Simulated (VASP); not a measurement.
Runs of VASP 6.6.1 on InAs. The structure is that of space group F-43m (No. 216), or close to it. The cells are those of the table. 

```csv
level,cell,gap on the mesh (eV),pressure (GPa),largest force (eV/Å)
PBE,"a = 4.320 Å, angles 60.0°, 2 atoms",none,2.1,-
PBE,"a = 4.315 Å, angles 61.7°, 2 atoms",0.20,0.2,0.01
PBE,"a = 4.320, b = 4.320, c = 4.298 Å, angles 60.2, 60.2, 60.3°, 2 atoms",0.03,2.1,0.01
r2SCAN,"a = 4.315 Å, angles 61.7°, 2 atoms",0.22,(a),0.01
PBE,"a = 4.449 Å, angles 60.0°, 2 atoms",none,-2.2,-
r2SCAN,"a = 4.320, b = 4.320, c = 4.298 Å, angles 60.2, 60.2, 60.3°, 2 atoms",(c),0.0,-
r2SCAN,"a = 4.449 Å, angles 60.0°, 2 atoms",none,-4.1,-
r2SCAN,"a = 4.320 Å, angles 60.0°, 2 atoms",(b),0.0,-
```

Alike in all rows: task single point; potentials or basis VASP PAW PBE potentials, release 64 (In_d, As); no spin polarisation; k mesh 8 × 8 × 8; cutoff (eV) 520; smearing fermi-dirac 0.02 eV.

Q: Estimate the missing entries.

A: (a) -1.8; (b) 0.08; (c) 0.05.

Caveats: spin-orbit coupling is left out, which moves the levels of the heavy elements; the PAW data sets were made with another functional, which shifts forces and pressure a little (some runs).

A k mesh can miss the band edges, and the runs leave out spin-orbit coupling on As, In.

A gap of «none» marks levels without a gap at the run's occupations.

Wall times with 2 atoms in the input: PBE single point (4 runs), 24 to 86 s each; r2SCAN single point (4 runs), 2 to 8.1 min each. They ran on one MPI rank of AMD EPYC 7R43 (Zen 3) or Intel Xeon 6975P-C. Launch command: `mpirun -np 1 vasp_std > vasp.out`. This isn't a like-for-like benchmark. The hosts were shared with other jobs, which can slow a run.
